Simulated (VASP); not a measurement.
Write the native input for VASP 6.6.1 that does the following.

```yaml
Task: single point
Functional: LDA
Potentials_or_basis: VASP PAW LDA potentials, release 64 (Li_sv, Cd, H)
Cutoff: 520 eV
k_mesh: 3 × 3 × 3
Occupations: gaussian, width 0.15 eV
Spin: no spin polarisation
Dipole_correction: no
Further_INCAR_settings: LREAL = Auto; ALGO = Normal; EDIFF = 1e-06; NBANDS = 56
```

The structure of Li12Cd4H (a cell with a defect) lies in POSCAR:

```
Li12Cd4H
1.0
    6.6123880000      0.0000000000      0.0000000000
    0.0000000000      6.6123880000      0.0000000000
    0.0000000000      0.0000000000      6.6123880000
Li Cd H
12 4 1
Direct
    0.2462482540      0.2488698485      0.2548823511
    0.7485401643      0.7431241179      0.7595566080
    0.4986228878      0.4991276979      0.5017695574
    0.7482147146      0.7447999119      0.2483774394
    0.2498791662      0.2422014558      0.7419709793
   -0.0271649214     -0.0003231813      0.4860464933
    0.7487819832      0.2561153399      0.7599691670
    0.2464117351      0.7502843148      0.2552679909
    0.0079272420      0.4999741394      0.0021092229
    0.2499268041      0.7567978467      0.7417411078
    0.7483809178      0.2544551227      0.2479610997
    0.5016750378     -0.0005864750      0.0033431190
    0.0024079047     -0.0007048891     -0.0024910819
    0.4937854524      0.4996982936      0.0058621787
    0.5021688080     -0.0000881678      0.5054396384
   -0.0040534524      0.4994967023      0.5014551475
    0.7420180123     -0.0003626526      0.3253875907
```

These files were run (other wordings do the same):

INCAR

```
SYSTEM = Li12Cd4H
PREC     = Accurate       ! precision mode
ENCUT    = 520            ! plane-wave cutoff, eV
EDIFF    = 1E-6           ! SCF threshold, eV
ISMEAR   = 0              ! smearing method
SIGMA    = 0.15           ! smearing width, eV
LREAL    = Auto         
LASPH    = .TRUE.         ! aspherical terms in the spheres
NELM     = 60             ! most SCF steps
ALGO     = Normal         ! electronic algorithm
ISIF     = 2              ! what is computed and relaxed
LWAVE    = .FALSE.        ! write WAVECAR
LCHARG   = .FALSE.        ! write CHGCAR
GGA      = CA             ! functional
NBANDS   = 56             ! bands
```

KPOINTS

```
regular mesh
0
G
  3 3 3
  0 0 0
```

Potentials or basis: VASP PAW LDA potentials, release 64 (Li_sv, Cd, H).

Launch:

```console
$ cat potpaw_LDA.64/Li_sv/POTCAR potpaw_LDA.64/Cd/POTCAR potpaw_LDA.64/H/POTCAR > POTCAR
$ mpirun -np 1 vasp_std > vasp.out
```

It gave:

```yaml
Largest_force: 0.020 eV/Å
```

Run time: 8.4 min on 1 thread of Oxide Virtual Turin-like Processor, on a shared host, peak memory 0.32 GiB.
